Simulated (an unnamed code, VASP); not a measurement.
NaMgF3 in VASP and in the unnamed code

The input POSCAR:

```
NaMgF3
1.0
    3.8760000000      0.0000000000      0.0000000000
    0.0000000000      3.8760000000      0.0000000000
    0.0000000000      0.0000000000      3.8760000000
Na Mg F
1 1 3
Direct
    0.0000000000      0.0000000000      0.0000000000
    0.5000000000      0.5000000000      0.5000000000
    0.5000000000      0.5000000000      0.0000000000
    0.0000000000      0.5000000000      0.5000000000
    0.5000000000      0.0000000000      0.5000000000
```

File INCAR.step1:

```
SYSTEM = NaMgF3
PREC = Accurate
ENCUT = 580
ISMEAR = 0
SIGMA = 0.01
LREAL = .FALSE.
LASPH = .TRUE.
NELM = 120
GGA = PE
ALGO = Normal
EDIFF = 1E-5
LWAVE = .TRUE.
LCHARG = .FALSE.
GGA_COMPAT = .FALSE.
IBRION = 2
EDIFFG = -0.01
NELMIN = 4
NSW = 100
```

INCAR.step2

```
SYSTEM = NaMgF3
PREC = Accurate
ENCUT = 580
EDIFF = 1E-7
ISMEAR = 0
SIGMA = 0.01
LREAL = .FALSE.
LASPH = .TRUE.
NELM = 120
ALGO = Normal
ISIF = 2
LWAVE = .FALSE.
LCHARG = .FALSE.
METAGGA = R2SCAN
LMIXTAU = .TRUE.
IBRION = 2
NSW = 60
EDIFFG = -0.01
ISTART = 1
GGA_COMPAT = .FALSE.
NELMIN = 4
```

File KPOINTS:

```
regular mesh
0
G
  3 3 3
  0 0 0
```

Input for the unnamed code:

```yaml
crystal:
  lattice:
    - [3.876, 0.0, 0.0]
    - [0.0, 3.876, 0.0]
    - [0.0, 0.0, 3.876]
  atoms:
    - { symbol: Na, position: [0.0, 0.0, 0.0] }
    - { symbol: Mg, position: [0.5, 0.5, 0.5] }
    - { symbol: F, position: [0.5, 0.5, 0.0] }
    - { symbol: F, position: [0.0, 0.5, 0.5] }
    - { symbol: F, position: [0.5, 0.0, 0.5] }
kpoints:
  mp_grid:
    grid: [3, 3, 3]
hamiltonian:
  xc: r2scan
scf:
  occupations:
    method: fixed
relax:
  max_steps: 40
output:
  write_density: true
  volumetric_format: npy
  elf: true
```

Alike in both runs: task relaxation of the atoms; functional r2SCAN; k mesh 3 × 3 × 3; no spin polarisation.

|  | VASP | unnamed code |
| --- | --- | --- |
| version | VASP 6.6.1 | unnamed code |
| potentials or method | VASP PAW PBE potentials, release 64 (Na_pv, Mg, F), cutoff 580 eV | plane waves, PAW |
| occupations | gaussian, width 0.01 eV | fixed |
| valence electrons in the cell | 30 | 40 |

```csv
,VASP,unnamed code,unnamed code less VASP
"gap on the k mesh at the Fermi level, each at its own relaxed structure (eV)",7.31,7.29,-0.014
```

VASP's potentials were made for PBE, not for r2SCAN. VASP's potentials hold 30 valence electrons a cell and the unnamed code's 40, so a difference there can come from the potentials and not from the codes.

The k mesh is coarse, so the values compare programs but aren't converged. Noted on VASP's run: the relaxation stopped at its first step, so nothing moved.
